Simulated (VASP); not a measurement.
# C (P6_3/mmc) in VASP: notebook

The runs below take C through single point, with LDA.

Everything below comes from runs of VASP 6.6.1. Logs are shortened: lines on timing, memory, paths and dates and some standing lists are left out, and cuts for length are marked.

### Step 1. The cell of the first run

Symmetry: P6_3/mmc, No. 194, hexagonal system. Conventional cell: a = 2.577 Å, b = 2.577 Å, c = 7.639 Å, α = 90.00°, β = 90.00°, γ = 120.00°. C (site symmetry 3m) has 4 C at 1.44 to 1.56 Å within 1.9 Å. Within 1.9 Å of C (site symmetry 3m) lie 4 C at 1.46 to 1.56 Å.

### Step 2. Single point, LDA (atoms displaced along a vibrational mode, the cell strained)

Input file INCAR:

```
SYSTEM = C
PREC     = Accurate       ! precision mode
ENCUT    = 520            ! plane-wave cutoff, eV
EDIFF    = 1E-6           ! SCF threshold, eV
ISMEAR   = 0              ! smearing method
SIGMA    = 0.05           ! smearing width, eV
LREAL    = .False.        ! projectors in reciprocal space
LASPH    = .True.         ! aspherical terms in the spheres
NELM     = 80             ! most SCF steps
ALGO     = Normal         ! electronic algorithm
ISIF     = 2              ! what is computed and relaxed
LWAVE    = .False.        ! write WAVECAR
LCHARG   = .False.        ! write CHGCAR
GGA      = CA             ! functional
NBANDS   = 26             ! bands
```

Input file KPOINTS:

```
regular mesh
0
Gamma
  12 12 4
  0 0 0
```

Input file POSCAR:

```
C
1.0
    2.5767618147      0.0000000000      0.0000000000
   -1.2883809073      2.2315411910      0.0000000000
    0.0000000000      0.0000000000      7.6392674604
C
8
Direct
    0.0000000000      0.0000000000      0.0943974049
    0.0000000000      0.0000000000      0.5943974049
    0.0000000000      0.0000000000      0.4056025951
    0.0000000000      0.0000000000      0.9056025951
    0.3333333333      0.6666666667      0.1544085368
    0.6666666667      0.3333333333      0.6544085368
    0.3333333333      0.6666666667      0.3455914632
    0.6666666667      0.3333333333      0.8455914632
```

Potentials or basis: VASP PAW LDA potentials, release 64 (C).

Command:

```sh
$ cat potpaw_LDA.64/C/POTCAR > POTCAR
$ mpirun -np 1 vasp_std > vasp.out
```

OUTCAR:

```text
SYSTEM = C
   PREC = Accurate
   ENCUT = 520
   EDIFF = 1E-6
   ISMEAR = 0
   LREAL = .False.
   LASPH = .True.
   NELM = 80
   ISIF = 2
   GGA = CA

 ion  position               nearest neighbor table
   1  0.000  0.000  0.094-   4 1.44   5 1.56   5 1.56   5 1.56
   2  0.000  0.000  0.594-   3 1.44   6 1.56   6 1.56   6 1.56
   3  0.000  0.000  0.406-   2 1.44   7 1.56   7 1.56   7 1.56
   4  0.000  0.000  0.906-   1 1.44   8 1.56   8 1.56   8 1.56
   5  0.333  0.667  0.154-   7 1.46   1 1.56   1 1.56   1 1.56
   6  0.667  0.333  0.654-   8 1.46   2 1.56   2 1.56   2 1.56
   7  0.333  0.667  0.346-   5 1.46   3 1.56   3 1.56   3 1.56
   8  0.667  0.333  0.846-   6 1.46   4 1.56   4 1.56   4 1.56

  LATTYP: Found a hexagonal cell.
 ALAT       =     2.5767618147
 C/A-ratio  =     2.9646773779

  Lattice vectors:

 A1 = (   2.5767618147,   0.0000000000,   0.0000000000)
 A2 = (  -1.2883809073,   2.2315411910,   0.0000000000)
 A3 = (   0.0000000000,   0.0000000000,   7.6392674604)

Analysis of symmetry for initial positions (statically):
=====================================================================
 Subroutine PRICEL returns:
 Original cell was already a primitive cell.

 Routine SETGRP: Setting up the symmetry group for a
 hexagonal supercell.

 Subroutine GETGRP returns: Found 24 space group operations
 (whereof 12 operations were pure point group operations)
 out of a pool of 24 trial point group operations.

The static configuration has the point symmetry D_3d.
 The point group associated with its full space group is D_6h.

Analysis of symmetry for dynamics (positions and initial velocities):
=====================================================================
 Subroutine PRICEL returns:
 Original cell was already a primitive cell.

 Routine SETGRP: Setting up the symmetry group for a
 hexagonal supercell.

 Subroutine GETGRP returns: Found 24 space group operations
 (whereof 12 operations were pure point group operations)
 out of a pool of 24 trial point group operations.

The dynamic configuration has the point symmetry D_3d.
 The point group associated with its full space group is D_6h.

 Subroutine INISYM returns: Found 24 space group operations
 (whereof 12 operations are pure point group operations),
 and found     1 'primitive' translations

[... 106 lines left out ...]
   EDIFF  = 0.1E-05   stopping-criterion for ELM
   LREAL  =      F    real-space projection
   EDIFFG = 0.1E-04   stopping-criterion for IOM
   NSW    =      0    number of steps for IOM
   IBRION =     -1    ionic relax: 0-MD 1-quasi-New 2-CG
   NFREE  =      0    steps in history (QN), initial steepest desc. (CG)
   ISIF   =      2    stress and relaxation
   ISYM   =      2    0-nonsym 1-usesym 2-fastsym
   POTIM  = 0.5000    time-step for ionic-motion
   TEBEG  =    0.0;   TEEND  =   0.0 temperature during run
   PSTRESS=    0.0 pullay stress
   NELECT =      32.0000    total number of electrons
   NUPDOWN=      -1.0000    fix difference up-down
   EMIN   =  10.00;   EMAX   =-10.00  energy-range for DOS
   EFERMI =   0.00;   METHOD = LEGACY
   ISMEAR =     0;   SIGMA  =   0.05  broadening in eV -4-tet -1-fermi 0-gaus
   EFERMI_NEDOS =   21; number of points for ismear=-14 and -15
   IALGO  =     38    algorithm
   IMIX   =      4    mixing-type and parameters
     AMIX     =   0.40;   BMIX     =  1.00
     AMIX_MAG =   1.60;   BMIX_MAG =  1.00
  volume/ion in A,a.u.               =       5.49        37.05
  Fermi-wavevector in a.u.,A,eV,Ry     =   1.473040  2.783642 29.522556  2.169847
  Thomas-Fermi vector in A             =   2.587981
   LORBIT       =      0    0 simple, 1 ext, 2 COOP (PROOUT), +10 PAW based schemes
   GGA     = CA    functional components
   LHFCALC =     F    Hartree Fock is set to
   AEXX    =    0.0000 exact exchange contribution
   IVDW    =     0    specifies the selected vdW correction
   LEPSILON=     F    determine dielectric tensor
   LRPA    =     F    only Hartree local field effects (RPA)
 non-spin polarized calculation
 Gauss-broadening in eV      SIGMA  =   0.05
  energy-cutoff  :      520.00
  volume of cell :       43.93
 maximum number of plane-waves:      1198
 NGX is ok and might be reduce to    20

 number of electron      31.9999999 magnetization

 Free energy of the ion-electron system (eV)
  ---------------------------------------------------
  ext. energy  EPLUGINS =         0.00000000
  ---------------------------------------------------
  free energy    TOTEN  =       -79.51479610 eV

  energy without entropy =      -79.51479610  energy(sigma->0) =      -79.51479610

 E-fermi :  10.6042     XC(G=0): -13.6471

 val. band max:       10.3352079580   @ k =   0.0000   0.0000   0.0000
 cond. band min:      13.4723542551   @ k =   0.5000   0.0000   0.0000
 fundamental gap:      3.1371462971
 Fermi energy:        10.6042031643

 k-point     1 :       0.0000    0.0000    0.0000
  band No.  band energies     occupation
      1     -11.5954      2.00000
      2      -9.6042      2.00000
      3      -9.5783      2.00000
      4      -4.0351      2.00000
      5      -3.4973      2.00000
      6       4.7318      2.00000
[... 685 lines left out ...]
     25      21.7527      0.00000
     26      23.4646      0.00000

 [... further k-points ...]
[... 5 lines left out ...]
  --------------------------------------------------------------------------------------
  -------------------------------------------------------------------------------------
  Total      -10.5657613    -10.5657613     29.0346245     -0.0000000     -0.0000000      0.0000000
  in kB     -385.3722843   -385.3722843   1058.9998457     -0.0000000     -0.0000000      0.0000000
  external PRESSURE =      96.0850923 kB  Pullay stress =       0.0000000 kB

 VOLUME and BASIS-vectors are now :
 -----------------------------------------------------------------------------
  energy-cutoff  :      520.00
  volume of cell :       43.93
      direct lattice vectors                 reciprocal lattice vectors
     2.576761815  0.000000000  0.000000000     0.388083988  0.224060395  0.000000000
    -1.288380907  2.231541191  0.000000000     0.000000000  0.448120789  0.000000000
     0.000000000  0.000000000  7.639267460     0.000000000  0.000000000  0.130902604

 POSITION                                       TOTAL-FORCE (eV/Angst)
 -----------------------------------------------------------------------------------
      0.00000      0.00000      0.72113         0.000000     -0.000000     -0.187416
      0.00000      0.00000      4.54076        -0.000000      0.000000     -0.187416
      0.00000      0.00000      3.09851         0.000000     -0.000000      0.187416
      0.00000      0.00000      6.91814        -0.000000     -0.000000      0.187416
     -0.00000      1.48769      1.17957        -0.000000      0.000000     -0.410317
      1.28838      0.74385      4.99920        -0.000000      0.000000     -0.410317
     -0.00000      1.48769      2.64007        -0.000000      0.000000      0.410317
      1.28838      0.74385      6.45970         0.000000      0.000000      0.410317
 -----------------------------------------------------------------------------------
    total drift:                               -0.000000      0.000000     -0.000000

  FREE ENERGIE OF THE ION-ELECTRON SYSTEM (eV)
  ---------------------------------------------------
  free  energy   TOTEN  =       -79.5147961046 eV

  energy  without entropy=      -79.5147961046  energy(sigma->0) =      -79.51479610
```

stdout:

```text
POSCAR found type information on POSCAR C
 POSCAR found :  1 types and       8 ions
 scaLAPACK will be used
 LDA part: xc-table for (Slater(with rela. corr.)+CA(PZ))
 , standard interpolation
 POSCAR, INCAR and KPOINTS ok, starting setup
 FFT: planning ... GRIDC
 FFT: planning ... GRID_SOFT
 FFT: planning ... GRID
 WAVECAR not read
 entering main loop
```

Wall time 29 s (1 thread of Intel Xeon Platinum 8559C (Emerald Rapids), shared host); peak memory 0.15 GiB.

What came out:

```
Free energy            : -79.5148 eV
Pressure               : 9.6 GPa
Largest force          : 0.410 eV/Å
Band gap on the k mesh : 3.14 eV (least direct gap 4.30 eV)
```

Forces on the atoms (eV/Å):
```
C    0.000  0.000 -0.187
C    0.000  0.000 -0.187
C    0.000  0.000  0.187
C    0.000  0.000  0.187
C    0.000  0.000 -0.410
C    0.000  0.000 -0.410
C    0.000  0.000  0.410
C    0.000  0.000  0.410
```

Caveat: the cell differs from its parent crystal (atoms displaced along a vibrational mode, the cell strained); the stress differs along the axes, from -39 to 106 GPa. A k mesh can miss the band edges.

(Continued in part 2 of 2.)
